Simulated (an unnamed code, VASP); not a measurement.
# InSb3: VASP beside the unnamed code

Contents of INCAR:

```
SYSTEM = InSb3
  ALGO = Normal
  EDIFF = 1E-6
  ENCUT = 500
  GGA = PS
  GGA_COMPAT = .FALSE.
  ISIF = 2
  ISMEAR = 0
  LASPH = .TRUE.
  LCHARG = .FALSE.
  LREAL = .FALSE.
  LWAVE = .FALSE.
  NBANDS = 22
  NELM = 120
  PREC = Accurate
  SIGMA = 0.1
```

Contents of KPOINTS:

```
k-points
0
G
  4 4 4
  0 0 0
```

The input POSCAR:

```
InSb3
1.0
    4.8063670000      0.0000000000      0.0000000000
    0.0000000000      4.8063670000      0.0000000000
    0.0000000000      0.0000000000      4.8063670000
In Sb
1 3
Direct
    0.0000000000      0.0000000000      0.0000000000
    0.5000000000      0.0000000000      0.5000000000
    0.0000000000      0.5000000000      0.5000000000
    0.5000000000      0.5000000000      0.0000000000
```

Input for the unnamed code:

```yaml
crystal:
  lattice:
    - [4.806367, 0.0, 0.0]
    - [0.0, 4.806367, 0.0]
    - [0.0, 0.0, 4.806367]
  atoms:
    - { symbol: In, position: [0.0, 0.0, 0.0] }
    - { symbol: Sb, position: [0.5, 0.0, 0.5] }
    - { symbol: Sb, position: [0.0, 0.5, 0.5] }
    - { symbol: Sb, position: [0.5, 0.5, 0.0] }
basis:
  ecutwfc: 420
kpoints:
  mp_grid: { grid: [4, 4, 4] }
hamiltonian:
  xc: pbesol
  pseudopotentials: { kind: paw, paw: { folder: soft_1 } }
scf:
  occupations: { method: gaussian, width: 0.1 }
output:
  forces: true
  stress: true
  eigenvalues: true
```

Alike in both runs: task single point; functional PBEsol; k mesh 4 × 4 × 4; occupations gaussian, width 0.1 eV; no spin polarisation.

|  | VASP | unnamed code |
| --- | --- | --- |
| version | VASP 6.6.1 | unnamed code |
| potentials or method | VASP PAW PBE potentials, release 64 (In_d, Sb) | scalar-relativistic, plane waves, PAW |
| plane-wave cutoff (eV) | 500 | 420 |
| valence electrons in the cell | 28 | 58 |

```tsv
	VASP	unnamed code	unnamed code less VASP
gap on the k mesh at the Fermi level (eV)	none	none	-
pressure (GPa)	-2.4	-2.4	0.00
```

VASP's potentials were made for PBE, not for PBEsol, and the unnamed code warns of the same on its side. A gap of «none» marks a metal or a gap that the smearing closes. VASP's potentials hold 28 valence electrons a cell and the unnamed code's 58, so a difference there can come from the potentials and not from the codes.

Spin-orbit coupling is off throughout.

How long it took:

|  | VASP | unnamed code |
| --- | --- | --- |
| wall time | not given | 2.8 s |
| run on | 1 core | 2 threads |
| processor | Intel Xeon 8481C | Arm Neoverse N1 |
| launch command | `mpirun -np 1 vasp_std > vasp.out` | `dft run input.yaml --threads 2 --pin off --max-ram 4096MiB --backend cpu --events-out ev --progress --plain --runs-dir out` |

Each time is that of a single run on a host shared with other jobs, which can slow it. A time includes anything else that the run computed. The unnamed code was a development build. These times show the scale of the cost.
